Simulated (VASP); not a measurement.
A run of VASP 6.6.1:

INCAR

```
SYSTEM = GaN
  PREC = Accurate
  ENCUT = 520
  EDIFF = 1E-6
  ISMEAR = 0
  SIGMA = 0.05
  LREAL = .FALSE.
  LASPH = .TRUE.
  NELM = 80
  ALGO = Normal
  ISIF = 2
  LWAVE = .FALSE.
  LCHARG = .FALSE.
  GGA = CA
  NBANDS = 46
```

Contents of KPOINTS:

```
regular mesh
0
G
  6 6 6
  0 0 0
```

File POSCAR:

```
GaN
1.0
    4.5070012150      0.0000000000      0.0000000000
    0.0000000000     -4.5070012150      0.0000000000
    0.0000000000      0.0000000000     -4.5070012150
Ga N
4 4
Direct
    0.0000000000      0.5000000000      0.5798757273
    0.5000000000      0.0000000000      0.5000000000
    0.5000000000      0.5000000000      0.0000000000
    0.0000000000      0.0000000000      0.0000000000
    0.7500000000      0.7500000000      0.7500000000
    0.2500000000      0.2500000000      0.7500000000
    0.2500000000      0.7500000000      0.2500000000
    0.7500000000      0.2500000000      0.2500000000
```

Potentials or basis: VASP PAW LDA potentials, release 64 (Ga_d, N).

Run with:

```sh
$ cat potpaw_LDA.64/Ga_d/POTCAR potpaw_LDA.64/N/POTCAR > POTCAR
$ mpirun -np 1 vasp_std > vasp.out
```

Hardware: 1 thread of Intel(R) Xeon(R) Platinum 8375C CPU @ 2.90GHz (Ice Lake), on a shared host.

Task: Estimate the wall time of this run.

Result: Wall time 3.9 min on 1 thread of Intel(R) Xeon(R) Platinum 8375C CPU @ 2.90GHz (Ice Lake), on a shared host, peak memory 0.28 GiB. Counts: scf iterations 16, k points 52.
